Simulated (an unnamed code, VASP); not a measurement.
**ZrO2: VASP beside the unnamed code**

```
Zr O
1.0
     5.33066    0.00000    0.00000
     0.00000    5.02966    0.00000
     0.00000    0.00000    5.09605
Zr O
4 8
Direct
  0.03093 0.72758 0.74906
  0.53093 0.27242 0.74906
  0.96907 0.27242 0.24906
  0.46907 0.72758 0.24906
  0.25000 0.45038 0.49906
  0.38406 0.90488 0.74906
  0.88406 0.09512 0.74906
  0.75000 0.54962 0.49906
  0.11594 0.90488 0.24906
  0.75000 0.54962 0.99906
  0.61594 0.09512 0.24906
  0.25000 0.45038 0.99906
```

Alike in both runs: functional PBE; k mesh 4 × 6 × 6; occupations gaussian, width 0.02 eV; no spin polarisation.

The unnamed code relaxed the structure, and its values are those at the end. VASP's run is a single point on that final structure, the one shown.

|  | VASP | unnamed code |
| --- | --- | --- |
| version | VASP 6.6.1 | unnamed code |
| potentials or method | VASP PAW PBE potentials, release 64 (Zr_sv, O), cutoff 600 eV | scalar-relativistic, plane waves, PAW |
| valence electrons in the cell | 96 | 96 |

|  | VASP | unnamed code | unnamed code less VASP |
| --- | --- | --- | --- |
| gap on the k mesh at the Fermi level (eV) | 3.81 | 3.82 | +0.011 |
| least direct gap on the mesh (eV) | 3.94 | 3.95 | +0.011 |
| pressure (GPa) | 0.1 | 0.0 | -0.16 |
| rms of the force components (eV/Å) | 0.015 | 0.001 | -0.0144 |

The functional is the same, so the differences come from potentials, cutoffs and numerics.

Cost of the runs:

- unnamed code: 13 s of wall time on 8 threads of an Intel Xeon 6975P-C (Granite Rapids), started by `dft run input.yaml --threads 8 --pin off --max-ram 22528MiB --backend cpu --events-out ev --progress --plain --runs-dir out`.

Each run was timed once on a host shared with other jobs, which can slow it. The unnamed code's time covers its whole relaxation, of 7 steps. The unnamed code was a development build.
